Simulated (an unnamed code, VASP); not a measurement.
**Si in VASP and in the unnamed code**

```
Si
1.0
     2.50042    0.00000    0.00000
     0.00000    2.54537    0.00000
     0.00000    0.00000    2.54516
Si
1
Cartesian
  0.0000 0.0000 0.0000
```

Alike in both runs: functional PBE; k mesh 6 × 6 × 6; occupations gaussian, width 0.1 eV; no spin polarisation.

The unnamed code relaxed the structure, and its values are those at the end. VASP's run is a single point on that final structure, the one shown.

|  | VASP | unnamed code |
| --- | --- | --- |
| version | VASP 6.6.1 | unnamed code |
| potentials or method | VASP PAW PBE potentials, release 64 (Si) | scalar-relativistic, plane waves, PAW |
| plane-wave cutoff (eV) | 520 | 420 |
| valence electrons in the cell | 4 | 4 |

|  | VASP | unnamed code | unnamed code less VASP |
| --- | --- | --- | --- |
| gap on the k mesh at the Fermi level (eV) | none | none | - |
| pressure (GPa) | -0.1 | 0.0 | +0.03 |

A gap of «none» marks a metal or a gap that the smearing closes. The functional is the same, so the differences come from potentials, cutoffs and numerics.

The k mesh is coarse, so the values compare programs but aren't converged.

Cost of the runs:

- unnamed code: 11 s of wall time on 1 thread of an Intel Xeon at 2.5 GHz (Skylake/Cascade Lake), started by `dft run input.yaml --threads 1 --pin off --max-ram 2560MiB --backend cpu --events-out ev --progress --plain --runs-dir out`.

Each run was timed once on a shared host, so it is rough. The unnamed code's time covers its whole relaxation, of 7 steps. The unnamed code was a development build.
